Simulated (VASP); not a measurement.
# Ba7Ti8O24 (a cell with a defect) in VASP: a series of runs

Ba7Ti8O24 (a cell with a defect) is run at these levels: PBE+D3(BJ); tasks: single point.

All numbers are computed with VASP 6.6.1; they aren't measurements. Logs are shortened: lines on timing, memory, paths and dates and some standing lists are left out, and cuts for length are marked.

## 1. The cell of the first run

The cell holds a defect, 39 atoms: a = 8.071 Å, b = 8.071 Å, c = 8.071 Å, α = 90.00°, β = 90.00°, γ = 90.00°.

## 2. Single point, PBE+D3(BJ)

Contents of INCAR:

```
SYSTEM = Ba7Ti8O24
PREC = Accurate
ENCUT = 520
EDIFF = 1E-6
ISMEAR = 0
SIGMA = 0.05
LREAL = Auto
LASPH = .True.
NELM = 120
ALGO = Normal
ISIF = 2
LWAVE = .False.
LCHARG = .False.
GGA = PE
IVDW = 12
NBANDS = 180
GGA_COMPAT = .False.
KPAR = 2
NCORE = 2
```

Contents of KPOINTS:

```
Automatic mesh
0
Gamma
  2 2 2
  0 0 0
```

Contents of POSCAR:

```
Ba7Ti8O24
1.0
    8.0708400000      0.0000000000      0.0000000000
    0.0000000000      8.0708400000      0.0000000000
    0.0000000000      0.0000000000      8.0708400000
Ba Ti O
7 8 24
Direct
    0.0002060504     -0.0014701072     -0.0080287802
    0.1547365578      0.0130568813      0.4904203280
   -0.0160631359      0.5069448781     -0.0009898598
   -0.0007634893      0.5124029221      0.5013281145
    0.5059333353      0.0073366589     -0.0023574993
    0.5233705537      0.4986364492      0.0010618473
    0.5081344693      0.4988356850      0.4948556780
    0.2556691745      0.2746390710      0.2268652334
    0.2624500052      0.2803128299      0.7531800903
    0.2668614419      0.7478338066      0.2238505534
    0.2756901388      0.7486887362      0.7509175005
    0.7684989419      0.2437799535      0.2740370271
    0.7656329453      0.2494946003      0.7476675290
    0.7594152529      0.7754470414      0.2535566310
    0.7551806256      0.7739735889      0.7266828484
    0.2373970987      0.2562478007      0.0012578616
    0.0004296951      0.2380954151      0.2601190211
    0.2498599898     -0.0202161113      0.2080384446
    0.2481420769      0.2973493465      0.5179372903
   -0.0034988923      0.2453884602      0.7488029747
    0.2538266153     -0.0214434929      0.7769762503
    0.2473737554      0.7281787274      0.0005393491
   -0.0096429864      0.7493433149      0.2533227025
    0.2379742381      0.4994871661      0.2418859747
    0.2554405737      0.7243535989      0.5186716624
   -0.0172933672      0.7460356047      0.7540767752
    0.2439033607      0.5022684132      0.7752833658
    0.7514132358      0.2427873679     -0.0085996005
    0.4785462232      0.2485370792      0.2498402892
    0.7450348415     -0.0004529888      0.2441584767
    0.7477752006      0.2461282840      0.5002535052
    0.4875965823      0.2549797791      0.7582397867
    0.7438533040     -0.0020114387      0.7509136595
    0.7452530344      0.7501506659      0.0129225706
    0.4933979611      0.7381644290      0.2455985994
    0.7496382037      0.4774563738      0.2526926565
    0.7435041458      0.7450235663      0.4988287465
    0.5028806171      0.7368830258      0.7616333616
    0.7475412720      0.4851794857      0.7454476857
```

Potentials or basis: VASP PAW PBE potentials, release 64 (Ba_sv, Ti_sv, O).

On the command line:

```bash
cat potpaw_PBE.64/Ba_sv/POTCAR potpaw_PBE.64/Ti_sv/POTCAR potpaw_PBE.64/O/POTCAR > POTCAR
mpirun -np 4 vasp_std > vasp.out
```

OUTCAR:

```text
SYSTEM = Ba7Ti8O24
   PREC = Accurate
   ENCUT = 520
   EDIFF = 1E-6
   ISMEAR = 0
   LREAL = Auto
   LASPH = .True.
   NELM = 120
   ISIF = 2
   GGA = PE
   IVDW = 12
 IVDW          = 12

 ion  position               nearest neighbor table
   1  0.000  0.999  0.992-  18 2.67  21 2.69  20 2.80  26 2.80  28 2.81  16 2.83  33 2.84  34 2.88
                            30 2.90  17 2.90  23 2.92  22 2.96  14 3.39  13 3.40  15 3.43  10 3.50
   2  0.155  0.013  0.490-  18 2.42  19 2.43  21 2.46  25 2.48  17 2.88  20 3.08   8 3.11   9 3.15
                            11 3.15  23 3.15  10 3.17  26 3.33   1 4.21   4 4.22   4 4.23   1 4.24
   3  0.984  0.507  0.999-  34 2.75  26 2.76  27 2.77  22 2.78  36 2.80  39 2.80  23 2.84  24 2.84
                            28 2.84  16 2.88  20 2.92  17 3.03  13 3.40   8 3.42  14 3.49  10 3.51
   4  0.999  0.512  0.501-  19 2.66  25 2.69  23 2.77  26 2.78  37 2.79  39 2.84  24 2.85  36 2.86
                            20 2.94  17 2.95  31 2.96  27 2.97  12 3.40  15 3.41  13 3.47   9 3.49
   5  0.506  0.007  0.998-  18 2.68  21 2.71  28 2.75  33 2.77  30 2.77  32 2.78  29 2.83  34 2.84
                            38 2.90  16 2.96  35 2.96  22 3.07  10 3.38  11 3.43  14 3.46   8 3.49
   6  0.523  0.499  0.001-  34 2.71  38 2.73  36 2.74  39 2.75  28 2.77  35 2.77  32 2.79  29 2.87
                            22 2.90  27 2.90  24 3.01  16 3.03   8 3.36   9 3.40  10 3.40  13 3.47
   7  0.508  0.499  0.495-  19 2.66  25 2.74  37 2.75  36 2.77  35 2.79  39 2.80  31 2.81  29 2.84
                            38 2.89  32 2.90  24 2.99  27 3.11   9 3.37  12 3.44  11 3.44   8 3.48
   8  0.256  0.275  0.227-  29 1.82  24 1.82  16 1.83  17 2.10  19 2.36  18 2.39   2 3.11   6 3.36
                             3 3.42   7 3.48   5 3.49   1 3.58   4 3.59
   9  0.262  0.280  0.753-  27 1.81  32 1.83  19 1.91  16 2.02  20 2.17  21 2.44   2 3.15   7 3.37
[... 23 lines left out ...]
  26  0.983  0.746  0.754-  15 1.86  11 2.36   3 2.76   4 2.78   1 2.80   2 3.33
  27  0.244  0.502  0.775-   9 1.81  11 2.01   3 2.77   6 2.90   4 2.97   7 3.11
  28  0.751  0.243  0.991-  13 1.97  12 2.29   5 2.75   6 2.77   1 2.81   3 2.84
  29  0.479  0.249  0.250-   8 1.82  12 2.35   5 2.83   7 2.84   6 2.87
  30  0.745  1.000  0.244-  14 1.81  12 1.99   5 2.77   1 2.90
  31  0.748  0.246  0.500-  12 1.83  13 2.00   7 2.81   4 2.96
  32  0.488  0.255  0.758-   9 1.83  13 2.25   5 2.78   6 2.79   7 2.90
  33  0.744  0.998  0.751-  15 1.82  13 2.04   5 2.77   1 2.84
  34  0.745  0.750  0.013-  14 1.96  15 2.32   6 2.71   3 2.75   5 2.84   1 2.88
  35  0.493  0.738  0.246-  10 1.84  14 2.17   6 2.77   7 2.79   5 2.96
  36  0.750  0.477  0.253-  12 1.90  14 2.41   6 2.74   7 2.77   3 2.80   4 2.86
  37  0.744  0.745  0.499-  15 1.86  14 2.00   7 2.75   4 2.79
  38  0.503  0.737  0.762-  11 1.84  15 2.08   6 2.73   7 2.89   5 2.90
  39  0.748  0.485  0.745-  13 1.91  15 2.34   6 2.75   7 2.80   3 2.80   4 2.84

  LATTYP: Found a simple cubic cell.
 ALAT       =     8.0708400000

  Lattice vectors:

 A1 = (   8.0708400000,   0.0000000000,   0.0000000000)
 A2 = (   0.0000000000,   8.0708400000,   0.0000000000)
 A3 = (   0.0000000000,   0.0000000000,   8.0708400000)

Analysis of symmetry for initial positions (statically):
=====================================================================
 Subroutine PRICEL returns:
 Original cell was already a primitive cell.

 Routine SETGRP: Setting up the symmetry group for a
 simple cubic supercell.

 Subroutine GETGRP returns: Found  1 space group operations
 (whereof  1 operations were pure point group operations)
 out of a pool of 48 trial point group operations.

The static configuration has the point symmetry C_1 .

Analysis of symmetry for dynamics (positions and initial velocities):
=====================================================================
 Subroutine PRICEL returns:
 Original cell was already a primitive cell.

 Routine SETGRP: Setting up the symmetry group for a
 simple cubic supercell.

 Subroutine GETGRP returns: Found  1 space group operations
 (whereof  1 operations were pure point group operations)
 out of a pool of 48 trial point group operations.

The dynamic configuration has the point symmetry C_1 .

 Subroutine INISYM returns: Found  1 space group operations
 (whereof  1 operations are pure point group operations),
 and found     1 'primitive' translations

----------------------------------------------------------------------------------------

                                     Primitive cell

  volume of cell :     525.7221

  direct lattice vectors                    reciprocal lattice vectors
     8.070840000  0.000000000  0.000000000     0.123902840  0.000000000  0.000000000
     0.000000000  8.070840000  0.000000000     0.000000000  0.123902840  0.000000000
     0.000000000  0.000000000  8.070840000     0.000000000  0.000000000  0.123902840

[... 87 lines left out ...]

 KPOINTS: Automatic mesh

Automatic generation of k-mesh.
 Grid dimensions read from file:
 generate k-points for:    2    2    2

 Generating k-lattice:

  Cartesian coordinates                     Fractional coordinates (reciprocal lattice)
     0.061951420  0.000000000  0.000000000     0.500000000  0.000000000  0.000000000
     0.000000000  0.061951420  0.000000000     0.000000000  0.500000000  0.000000000
     0.000000000  0.000000000  0.061951420     0.000000000  0.000000000  0.500000000

  Length of vectors
     0.061951420  0.061951420  0.061951420

  Shift w.r.t. Gamma in fractional coordinates (k-lattice)
     0.000000000  0.000000000  0.000000000

 Subroutine IBZKPT returns following result:
 ===========================================

 Found      8 irreducible k-points:

 Following reciprocal coordinates:
            Coordinates               Weight
  0.000000  0.000000  0.000000      1.000000
  0.500000  0.000000  0.000000      1.000000
  0.000000  0.500000  0.000000      1.000000
  0.000000  0.000000  0.500000      1.000000
  0.500000  0.500000  0.000000      1.000000
  0.000000  0.500000  0.500000      1.000000
  0.500000  0.000000  0.500000      1.000000
  0.500000  0.500000  0.500000      1.000000
   k-points           NKPTS =      8   k-points in BZ     NKDIM =      8   number of bands    NBANDS=    180
   number of dos      NEDOS =    301   number of ions     NIONS =     39
   total plane-waves  NPLWV = 216000
   dimension x,y,z NGX =    60 NGY =   60 NGZ =   60
   dimension x,y,z NGXF=   120 NGYF=  120 NGZF=  120
   ions per type =               7   8  24
   NGX,Y,Z   is equivalent  to a cutoff of  12.36, 12.36, 12.36 a.u.
   NGXF,Y,Z  is equivalent  to a cutoff of  24.72, 24.72, 24.72 a.u.
 SYSTEM =  Ba7Ti8O24
   PREC   = accura    normal or accurate (medium, high low for compatibility)
   ISTART =      0    job   : 0-new  1-cont  2-samecut
   ICHARG =      2    charge: 1-file 2-atom 10-const
   ISPIN  =      1    spin polarized calculation?
   LNONCOLLINEAR =      F non collinear calculations
   LSORBIT =      F    spin-orbit coupling
   LASPH  =      T    aspherical Exc in radial PAW
   ENCUT  =  520.0 eV  38.22 Ry    6.18 a.u.  15.01 15.01 15.01*2*pi/ulx,y,z
   NELM   =    120;   NELMIN=  2; NELMDL= -5     # of ELM steps
   EDIFF  = 0.1E-05   stopping-criterion for ELM
   LREAL  =      T    real-space projection
   EDIFFG = 0.1E-04   stopping-criterion for IOM
   NSW    =      0    number of steps for IOM
   IBRION =     -1    ionic relax: 0-MD 1-quasi-New 2-CG
   NFREE  =      0    steps in history (QN), initial steepest desc. (CG)
   ISIF   =      2    stress and relaxation
   ISYM   =      2    0-nonsym 1-usesym 2-fastsym
   POTIM  = 0.5000    time-step for ionic-motion
   TEBEG  =    0.0;   TEEND  =   0.0 temperature during run
   PSTRESS=    0.0 pullay stress
   NELECT =     310.0000    total number of electrons
   NUPDOWN=      -1.0000    fix difference up-down
   EMIN   =  10.00;   EMAX   =-10.00  energy-range for DOS
   EFERMI =   0.00;   METHOD = LEGACY
   ISMEAR =     0;   SIGMA  =   0.05  broadening in eV -4-tet -1-fermi 0-gaus
   EFERMI_NEDOS =   21; number of points for ismear=-14 and -15
   IALGO  =     38    algorithm
   IMIX   =      4    mixing-type and parameters
     AMIX     =   0.40;   BMIX     =  1.00
     AMIX_MAG =   1.60;   BMIX_MAG =  1.00
  volume/ion in A,a.u.               =      13.48        90.97
  Fermi-wavevector in a.u.,A,eV,Ry     =   1.372809  2.594232 25.641587  1.884603
  Thomas-Fermi vector in A             =   2.498382
   LORBIT       =      0    0 simple, 1 ext, 2 COOP (PROOUT), +10 PAW based schemes
   GGA     = PE    functional components
   LHFCALC =     F    Hartree Fock is set to
   AEXX    =    0.0000 exact exchange contribution
   IVDW    =    12    specifies the selected vdW correction
   LEPSILON=     F    determine dielectric tensor
   LRPA    =     F    only Hartree local field effects (RPA)
 non-spin polarized calculation
 Gauss-broadening in eV      SIGMA  =   0.05
  energy-cutoff  :      520.00
  volume of cell :      525.72
 maximum number of plane-waves:     14328
   NGX = 31   NGY = 31   NGZ = 31

 number of electron     310.0000003 magnetization

 Free energy of the ion-electron system (eV)
  ---------------------------------------------------
  ext. energy  EPLUGINS =         0.00000000
  ---------------------------------------------------
  free energy    TOTEN  =      -306.91675143 eV

  energy without entropy =     -306.89147176  energy(sigma->0) =     -306.90411159

 E-fermi :   2.9028     XC(G=0): -10.7356

 val. band max:        2.8926516837   @ k =   0.0000   0.0000   0.5000
 cond. band min:       2.9231458000   @ k =   0.0000   0.5000   0.0000
 fundamental gap:      0.0304941163
 Fermi energy:         2.9028473758

 k-point     1 :       0.0000    0.0000    0.0000
  band No.  band energies     occupation
      1     -53.3030      2.00000
      2     -53.2900      2.00000
      3     -53.2688      2.00000
      4     -53.2173      2.00000
      5     -53.1892      2.00000
      6     -53.1548      2.00000
[... 1349 lines left out ...]
    166       6.5400      0.00000
    167       6.5675      0.00000
 [bands above 167 left out]

------------------------ aborting loop because EDIFF is reached ----------------------------------------

 Edisp (eV)   -9.33951

 E8    (eV) :    -4.1881

  FORCE on cell =-STRESS in cart. coord.  units (eV):
  Direction    XX          YY          ZZ          XY          YZ          ZX
  --------------------------------------------------------------------------------------
  -------------------------------------------------------------------------------------
  Total       4.43848    18.60865    14.03708     0.82306     0.50006    -0.18488
  in kB      13.52661    56.71125    42.77904     2.50832     1.52397    -0.56342
  external pressure =       37.67 kB  Pullay stress =        0.00 kB

 VOLUME and BASIS-vectors are now :
 -----------------------------------------------------------------------------
  energy-cutoff  :      520.00
  volume of cell :      525.72
      direct lattice vectors                 reciprocal lattice vectors
     8.070840000  0.000000000  0.000000000     0.123902840  0.000000000  0.000000000
     0.000000000  8.070840000  0.000000000     0.000000000  0.123902840  0.000000000
     0.000000000  0.000000000  8.070840000     0.000000000  0.000000000  0.123902840

 POSITION                                       TOTAL-FORCE (eV/Angst)
 -----------------------------------------------------------------------------------
      0.00166      8.05898      8.00604         0.071946     -0.000763      0.049498
      1.24885      0.10538      3.95810        -3.216276     -0.259680      0.207228
      7.94120      4.09147      8.06285         0.158599     -0.044703      0.026549
      8.06468      4.13552      4.04614         0.075312     -0.067110     -0.003753
      4.08331      0.05921      8.05181        -0.004853     -0.029026      0.001204
      4.22404      4.02441      0.00857        -0.120907     -0.002546      0.007536
[... 31 lines left out ...]
      4.05867      5.94726      6.14702         0.162545      0.009574     -0.013052
      6.03329      3.91581      6.01639         0.064738      0.071602     -0.020369
 -----------------------------------------------------------------------------------
    total drift:                                0.019834      0.019226     -0.056253

  FREE ENERGIE OF THE ION-ELECTRON SYSTEM (eV)
  ---------------------------------------------------
  free  energy   TOTEN  =      -316.2562619400 eV

  energy  without entropy=     -316.2309822697  energy(sigma->0) =     -316.24362210
```

It took 8.6 min on 4 MPI ranks of Intel Xeon Platinum 8375C at 2.90GHz (Ice Lake), shared host; peak memory 0.49 GiB.

What came out:

```
Free energy                : -316.2563 eV
Pressure                   : 3.8 GPa
Largest force              : 3.233 eV/Å
Band gap on the k mesh     : zero (bands 155 and 156 overlap by 0.22 eV)
Dispersion energy per atom : -0.239 eV
```

Forces on the atoms (eV/Å):
```
Ba   0.072 -0.001  0.049
Ba  -3.216 -0.260  0.207
Ba   0.159 -0.045  0.027
Ba   0.075 -0.067 -0.004
Ba  -0.005 -0.029  0.001
Ba  -0.121 -0.003  0.008
Ba  -0.009  0.015  0.021
Ti   0.156 -0.148  0.132
Ti   0.081 -0.160 -0.106
Ti   0.067  0.132  0.157
Ti   0.048  0.105 -0.061
Ti  -0.148  0.010 -0.092
Ti  -0.121 -0.005 -0.009
Ti  -0.092 -0.093 -0.011
Ti  -0.058 -0.056  0.035
O    0.069 -0.018 -0.005
O   -0.010  0.028 -0.042
O    0.296  0.128  0.182
O    0.300 -0.245 -0.099
O    0.093 -0.040 -0.074
O    0.225  0.104  0.015
O    0.050  0.036 -0.017
O    0.109  0.090  0.060
O    0.074  0.001  0.047
O    0.218 -0.011 -0.106
O    0.143  0.092 -0.093
O    0.047  0.002 -0.088
O    0.059  0.001  0.021
O    0.333  0.095 -0.102
O    0.071  0.035  0.067
O    0.077 -0.058  0.042
O    0.242  0.048  0.028
O    0.069  0.046 -0.069
O    0.069  0.036 -0.048
O    0.223 -0.008 -0.035
O    0.059  0.093  0.018
O    0.066  0.068 -0.023
O    0.163  0.010 -0.013
O    0.065  0.072 -0.020
```

Caveat: the k points lie up to 0.39 Å⁻¹ apart; spin-orbit coupling is left out, which moves the levels of the heavy elements; semilocal functionals often make such compounds metallic where correlation or magnetic order opens a gap, which also shifts bond lengths.

(Continued in part 2 of 3.)

The gap in the log of VASP goes by the Fermi energy; the results here count the filled bands.